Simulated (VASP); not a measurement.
Here is a VASP 6.6.1 calculation.

Contents of INCAR:

```
PREC = Accurate
ENCUT = 520
EDIFF = 1E-6
ISMEAR = 0
SIGMA = 0.01
LREAL = F
LASPH = T
NELM = 60
ALGO = Normal
ISIF = 2
LWAVE = F
LCHARG = F
GGA = PE
NBANDS = 16
```

File KPOINTS:

```
Automatic mesh
0
Gamma
  6 6 6
```

Contents of POSCAR:

```
GaP
1.0
    0.0000000000      2.7252500000      2.7252500000
    2.7252500000      0.0000000000      2.7252500000
    2.7252500000      2.7252500000      0.0000000000
Ga P
1 1
Direct
    0.0000000000      0.0000000000      0.0000000000
    0.2500000000      0.2700000000      0.2500000000
```

Potentials or basis: VASP PAW PBE potentials, release 64 (Ga_d, P).

The run is started by

```bash
$ cat potpaw_PBE.64/Ga_d/POTCAR potpaw_PBE.64/P/POTCAR > POTCAR
$ mpirun -np 1 vasp_std > vasp.out
```

**Question.** Estimate the largest force.

**Answer.** 0.781 eV/Å.

**Question.** What does it give for the band gap on the k mesh?

**Answer.** 1.33 eV, indirect (least direct gap 1.61 eV).

**Question.** What does it give for the pressure?

**Answer.** 2.7 GPa.

Forces on the atoms (eV/Å):
```
Ga   0.548 -0.091  0.548
P   -0.548  0.091 -0.548
```

A k mesh can miss the band edges.

The PBE single point behind this (2 atoms in its input) took 36 s on one MPI rank of Intel Xeon Platinum 8488C (Sapphire Rapids). The host was shared with other jobs.
